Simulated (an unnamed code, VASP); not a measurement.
One calculation of Fe, two programs

The input INCAR:

```
PREC     = Accurate       # precision mode
ENCUT    = 520            # plane-wave cutoff, eV
EDIFF    = 1E-7           # SCF threshold, eV
ISMEAR   = -1             # smearing method
SIGMA    = 0.1            # smearing width, eV
LREAL    = F              # projectors in reciprocal space
LASPH    = T              # aspherical terms in the spheres
NELM     = 150            # most SCF steps
ALGO     = Normal         # electronic algorithm
ISIF     = 2              # what is computed and relaxed
LWAVE    = F              # write WAVECAR
LCHARG   = F              # write CHGCAR
ISPIN    = 2              # spin polarisation
MAGMOM   = 2.5 2.5 2.5    # initial moments
LORBIT   = 11             # projections on sites
LMAXMIX  = 4              # l up to which the mixer works
GGA      = PE             # functional
NBANDS   = 23             # bands
```

The input KPOINTS:

```
Automatic mesh
0
Gamma
  11 11 15
```

The input POSCAR:

```
Fe
1.0
    0.0000000000      2.8313533229     -2.8313533229
   -2.8313533229      0.0000000000      2.8313533229
    1.4156766615      1.4156766615      1.4156766615
Fe
3
Direct
    0.0000000000      0.0000000000      0.0000000000
    0.3333333330      0.6666666670      0.3333333330
    0.6666666670      0.3333333330      0.6666666670
```

Input for the unnamed code:

```yaml
crystal:
  lattice:
    - [0.0, 2.8313533229, -2.8313533229]
    - [-2.8313533229, 0.0, 2.8313533229]
    - [1.4156766615, 1.4156766615, 1.4156766615]
  atoms:
    - { symbol: Fe, position: [0.0, 0.0, 0.0], spin: 2.5 }
    - { symbol: Fe, position: [0.333333333, 0.666666667, 0.333333333], spin: 2.5 }
    - { symbol: Fe, position: [0.666666667, 0.333333333, 0.666666667], spin: 2.5 }
magnetization:
  spin_polarized: true
kpoints:
  mp_grid: { grid: [11, 11, 15] }
scf:
  occupations: { method: fermi_dirac, width: 0.1 }
hamiltonian:
  xc: pbe
  pseudopotentials: { kind: all_electron, lapw: { basis_error: 0.001 } }
output:
  forces: true
  stress: true
  eigenvalues: true
```

Alike in both runs: task single point; functional PBE; k mesh 11 × 11 × 15; occupations fermi-dirac, width 0.1 eV; collinear spin.

```csv
,VASP,unnamed code
version,VASP 6.6.1,unnamed code
potentials or method,"VASP PAW PBE potentials, release 64 (Fe), cutoff 520 eV","all-electron LAPW, scalar-relativistic"
```

|  | VASP | unnamed code | unnamed code less VASP |
| --- | --- | --- | --- |
| pressure (GPa) | 0.1 | 0.0 | -0.09 |
| net moment per atom (μB) | 2.18 | 2.16 | -0.024 |
| size of the moment on the site where the two differ most (μB) | 2.18 | 2.21 | +0.033 |

Site moments also hang on the region over which each program counts them. The unnamed code ran all-electron here, and VASP with PAW potentials.

Time and hardware:

- unnamed code: 78 s of wall time on 3 threads of an Arm Neoverse V2, started by `dft run input.yaml --threads 3 --pin off --max-ram 9216MiB --backend cpu --events-out ev --progress --plain --runs-dir out`.

Each time is that of a single run on a shared host, so it is rough. A run may also have computed things that aren't shown. The unnamed code was a development build.
